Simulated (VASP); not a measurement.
# HF: single point with PBE+D3(BJ)

HF:

```
CELL_PARAMETERS angstrom
6.47922 0.00000 0.00000
0.00000 6.47922 0.00000
0.00000 0.00000 6.47922
ATOMIC_POSITIONS crystal
F 0.00693 0.00674 0.40468
F 0.74301 0.09115 0.08173
F 0.92805 0.56065 0.58556
F 0.84163 0.45559 0.20127
F 0.59550 0.80888 0.74663
F 0.31515 0.64710 0.90940
F 0.94646 0.70837 0.95302
F 0.59211 0.80383 0.27381
H 0.92645 0.05927 0.29851
H 0.79689 0.97870 0.03122
H 0.90860 0.52795 0.43800
H 0.93683 0.52625 0.11481
H 0.69158 0.83169 0.63488
H 0.40454 0.72342 0.81562
H 0.08979 0.69711 0.91854
H 0.66567 0.68800 0.23648
```

```json
{"Program": "VASP 6.6.1", "Task": "single point", "Functional": "PBE", "Dispersion": "D3(BJ)", "Potentials or basis": "VASP PAW PBE potentials, release 64 (F, H)", "Cutoff": "520 eV", "k mesh": "1 × 1 × 1", "Occupations": "fermi-dirac, width 0.05 eV", "Spin": "no spin polarisation"}
```

The pressure is 2.0 GPa and the largest force is 5.346 eV/Å. The dispersion energy per atom is -0.020 eV.

Forces on the atoms (eV/Å):
```
F    0.633 -0.464  0.894
F   -1.505  4.593  1.790
F   -0.255 -0.193 -1.554
F   -0.323 -0.272  1.164
F    1.009  0.751 -0.762
F   -0.447 -0.036 -0.012
F   -0.619  0.343  0.513
F   -0.798  0.764  0.748
H   -0.851  0.563 -0.847
H    1.828 -4.509 -2.215
H    0.195  0.037  1.419
H   -0.004  0.530 -0.825
H   -0.616 -0.429  0.369
H   -0.041 -0.293  0.141
H    1.231  0.014 -0.440
H    0.563 -1.400 -0.383
```

Stress tensor (GPa, compression positive):
```
 1.57 -0.34 -1.04
-0.34  3.38  0.20
-1.04  0.20  0.93
```

Levels at points of the mesh, in eV from the Fermi level:
| k point | band 28 | band 29 | band 30 | band 31 | band 32 | band 33 | band 34 | band 35 | band 36 | band 37 |
| --- | --- | --- | --- | --- | --- | --- | --- | --- | --- | --- |
| (0.00, 0.00, 0.00) | -1.63 | -1.55 | -1.43 | -1.36 | -1.29 | 5.50 | 8.29 | 8.92 | 9.28 | 9.54 |

Wall time 32 s on 1 thread of Intel Xeon 8481C, with other jobs on the host, peak memory 0.3 GiB.

Caveat: the k points lie up to 0.97 Å⁻¹ apart, too coarse for converged energies, forces and pressures; the atoms stand as in a frame of molecular dynamics.
